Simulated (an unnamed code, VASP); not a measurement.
# Two plane-wave programs on W

```
W
1.0
    -1.50535    1.61512    1.61512
     1.61512   -1.50535    1.61512
     1.61512    1.61512   -1.50535
W
1
Direct
  0.00000 0.00000 0.00000
```

Change from the starting cell: equal engineering shear yz, xz and xy +0.0700, equal normal strain along x, y and z +0.0300.

Alike in both runs: task single point; functional LDA; k mesh 20 × 20 × 20; occupations gaussian, width 0.15 eV; no spin polarisation.

|  | VASP | unnamed code |
| --- | --- | --- |
| version | VASP 6.6.1 | unnamed code |
| potentials or method | VASP PAW LDA potentials, release 64 (W_sv) | scalar-relativistic, plane waves, PAW |
| plane-wave cutoff (eV) | 520 | 420 |
| valence electrons in the cell | 14 | 14 |

The unnamed code gave:

```
gap on the k mesh at the Fermi level (eV)                     : none
pressure (GPa)                                                : -22.1
traceless stress, the component that is largest in VASP (GPa) : -5.94
```

What did VASP give for the same quantities?

gap on the k mesh at the Fermi level (eV): none; pressure (GPa): -20.8; traceless stress, the component that is largest in VASP (GPa): -6.04.

The unnamed code warns that its potentials were made for another functional, while VASP's fit it. LDA's correlation is that of Perdew and Zunger in VASP and of Perdew and Wang (1992) in the unnamed code. A gap of «none» marks a metal or a gap that the smearing closes.

Spin-orbit coupling is off throughout.

Run times:

|  | VASP | unnamed code |
| --- | --- | --- |
| wall time | not given | 8.2 s |
| run on | 1 core | 1 thread |
| processor | AMD EPYC 9R45 (Zen 5) | Arm Neoverse V1 |
| launch command | `mpirun -np 1 vasp_std > vasp.out` | `dft run input.yaml --threads 1 --pin off --max-ram 2048MiB --backend cpu --events-out ev --progress --plain --runs-dir out` |

Each run was timed once on a host shared with other jobs, which can slow it. A time includes anything else that the run computed. The unnamed code was a development build. These times show the scale of the cost.
